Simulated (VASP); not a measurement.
Write the native input for VASP 6.6.1 that does the following.

```
Task                   : single point
Functional             : PBE
Potentials or basis    : VASP PAW PBE potentials, release 64 (Bi_d, Se)
Cutoff                 : 520 eV
k mesh                 : 4 × 4 × 4
Occupations            : gaussian, width 0.1 eV
Spin                   : no spin polarisation
Dipole correction      : no
Further INCAR settings : ALGO = Normal; EDIFF = 1e-06; NBANDS = 43
```

The structure of BiSe3 lies in POSCAR:

```
BiSe3
1.0
    6.7088008100      0.0000000000      0.0000000000
    0.0000000000      6.7088008100      0.0000000000
    0.0000000000      0.0000000000      4.7291352600
Bi Se
2 6
Direct
    0.0000000000      0.5000000000      0.5000000000
    0.5000000000      0.0000000000      0.5000000000
    0.7625490000      0.2625490000      0.0000000000
    0.2374510000      0.7374510000      0.0000000000
    0.2625490000      0.2374510000      0.0000000000
    0.7374510000      0.7625490000      0.0000000000
    0.5000000000      0.5000000000      0.5000000000
    0.0000000000      0.0000000000      0.5000000000
```

The cell was generated, and may not be a known phase.

One way to write it, as run:

INCAR

```
ALGO = Normal
EDIFF = 1E-6
ENCUT = 520
GGA = PE
ISIF = 2
ISMEAR = 0
LASPH = True
LCHARG = True
LELF = True
LREAL = False
LVHAR = True
LWAVE = False
NBANDS = 43
NELM = 60
PREC = Accurate
SIGMA = 0.1
```

KPOINTS

```
k-points
0
Gamma
  4 4 4
```

Potentials or basis: VASP PAW PBE potentials, release 64 (Bi_d, Se).

Launch:

```sh
$ cat potpaw_PBE.64/Bi_d/POTCAR potpaw_PBE.64/Se/POTCAR > POTCAR
$ mpirun -np 1 vasp_std > vasp.out
```

Results of the run:

* Pressure: -5.9 GPa
* Largest force: 0.450 eV/Å
* Band gap on the k mesh: zero (bands 33 and 34 overlap by 1.27 eV)

Caveat: the cell stands under tension; spin-orbit coupling is left out, which moves the levels of the heavy elements.

Wall time 4.9 min on 1 thread of Intel Xeon 8259CL, with other jobs on the host, peak memory 0.36 GiB.
